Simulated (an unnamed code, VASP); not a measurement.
One calculation of W, two programs

INCAR

```
PREC     = Accurate       # precision mode
ENCUT    = 520            # plane-wave cutoff, eV
EDIFF    = 1E-6           # SCF threshold, eV
ISMEAR   = 1              # smearing method
SIGMA    = 0.1            # smearing width, eV
LREAL    = Auto         
LASPH    = T              # aspherical terms in the spheres
NELM     = 60             # most SCF steps
ALGO     = Normal         # electronic algorithm
ISIF     = 2              # what is computed and relaxed
LWAVE    = F              # write WAVECAR
LCHARG   = T              # write CHGCAR
GGA      = PE             # functional
LELF     = T              # ELF
LVHAR    = T            
NBANDS   = 246            # bands
LUSENCCL = F
```

The input KPOINTS:

```
regular mesh
0
Gamma
  4 4 4
```

File POSCAR:

```
W
1.0
    0.0000000000      6.3684112232      6.3684112232
    6.3684112232      0.0000000000      6.3684112232
    6.3684112232      6.3684112232      0.0000000000
W
32
Direct
    0.0000000000      0.0000000000      0.0000000000
    0.1250000000      0.1250000000      0.1250000000
    0.2500000000      0.2500000000      0.2500000000
    0.3750000000      0.3750000000      0.3750000000
    0.0000000000      0.0000000000      0.5000000000
    0.1250000000      0.1250000000      0.6250000000
    0.2500000000      0.2500000000      0.7500000000
    0.3750000000      0.3750000000      0.8750000000
    0.0000000000      0.5000000000      0.0000000000
    0.1250000000      0.6250000000      0.1250000000
    0.2500000000      0.7500000000      0.2500000000
    0.3750000000      0.8750000000      0.3750000000
    0.0000000000      0.5000000000      0.5000000000
    0.1250000000      0.6250000000      0.6250000000
    0.2500000000      0.7500000000      0.7500000000
    0.3750000000      0.8750000000      0.8750000000
    0.5000000000      0.0000000000      0.0000000000
    0.6250000000      0.1250000000      0.1250000000
    0.7500000000      0.2500000000      0.2500000000
    0.8750000000      0.3750000000      0.3750000000
    0.5000000000      0.0000000000      0.5000000000
    0.6250000000      0.1250000000      0.6250000000
    0.7500000000      0.2500000000      0.7500000000
    0.8750000000      0.3750000000      0.8750000000
    0.5000000000      0.5000000000      0.0000000000
    0.6250000000      0.6250000000      0.1250000000
    0.7500000000      0.7500000000      0.2500000000
    0.8750000000      0.8750000000      0.3750000000
    0.5000000000      0.5000000000      0.5000000000
    0.6250000000      0.6250000000      0.6250000000
    0.7500000000      0.7500000000      0.7500000000
    0.8750000000      0.8750000000      0.8750000000
```

Input for the unnamed code:

```yaml
crystal:
  lattice:
    - [0.0, 6.3684112232, 6.3684112232]
    - [6.3684112232, 0.0, 6.3684112232]
    - [6.3684112232, 6.3684112232, 0.0]
  atoms:
    - { symbol: W, position: [0.0, 0.0, 0.0] }
    - { symbol: W, position: [0.125, 0.125, 0.125] }
    - { symbol: W, position: [0.25, 0.25, 0.25] }
    - { symbol: W, position: [0.375, 0.375, 0.375] }
    - { symbol: W, position: [0.0, 0.0, 0.5] }
    - { symbol: W, position: [0.125, 0.125, 0.625] }
    - { symbol: W, position: [0.25, 0.25, 0.75] }
    - { symbol: W, position: [0.375, 0.375, 0.875] }
    - { symbol: W, position: [0.0, 0.5, 0.0] }
    - { symbol: W, position: [0.125, 0.625, 0.125] }
    - { symbol: W, position: [0.25, 0.75, 0.25] }
    - { symbol: W, position: [0.375, 0.875, 0.375] }
    - { symbol: W, position: [0.0, 0.5, 0.5] }
    - { symbol: W, position: [0.125, 0.625, 0.625] }
    - { symbol: W, position: [0.25, 0.75, 0.75] }
    - { symbol: W, position: [0.375, 0.875, 0.875] }
    - { symbol: W, position: [0.5, 0.0, 0.0] }
    - { symbol: W, position: [0.625, 0.125, 0.125] }
    - { symbol: W, position: [0.75, 0.25, 0.25] }
    - { symbol: W, position: [0.875, 0.375, 0.375] }
    - { symbol: W, position: [0.5, 0.0, 0.5] }
    - { symbol: W, position: [0.625, 0.125, 0.625] }
    - { symbol: W, position: [0.75, 0.25, 0.75] }
    - { symbol: W, position: [0.875, 0.375, 0.875] }
    - { symbol: W, position: [0.5, 0.5, 0.0] }
    - { symbol: W, position: [0.625, 0.625, 0.125] }
    - { symbol: W, position: [0.75, 0.75, 0.25] }
    - { symbol: W, position: [0.875, 0.875, 0.375] }
    - { symbol: W, position: [0.5, 0.5, 0.5] }
    - { symbol: W, position: [0.625, 0.625, 0.625] }
    - { symbol: W, position: [0.75, 0.75, 0.75] }
    - { symbol: W, position: [0.875, 0.875, 0.875] }
basis:
  ecutwfc: 420
  xc_grid: 2
hamiltonian:
  xc: pbe
  pseudopotentials: { kind: paw, paw: { folder: soft_1 } }
kpoints:
  mp_grid: { grid: [4, 4, 4] }
scf:
  occupations: { method: methfessel_paxton, width: 0.1 }
  max_iter: 120
output:
  forces: true
  stress: true
```

Alike in both runs: task single point; functional PBE; k mesh 4 × 4 × 4; occupations methfessel-paxton of order 1, width 0.1 eV; no spin polarisation.

|  | VASP | unnamed code |
| --- | --- | --- |
| version | VASP 6.6.1 | unnamed code |
| potentials or method | VASP PAW PBE potentials, release 64 (W_sv) | plane-wave PAW DFT |
| plane-wave cutoff (eV) | 520 | 420 |
| valence electrons in the cell | 448 | 448 |

VASP gave:

```
pressure (GPa) : 0.7
```

Problem. Which values does the unnamed code return?

Solution. Pressure (GPa): 0.3.

Spin-orbit coupling is off throughout.

Time and hardware:

- unnamed code: 2.5 s of wall time on 1 NVIDIA H100 GPU, with 2 threads of an AMD EPYC 7R13 (Zen 3).

Each run was timed once on a shared host, so it is rough. A time includes anything else that the run computed. The unnamed code was a development build. These times show the scale of the cost.
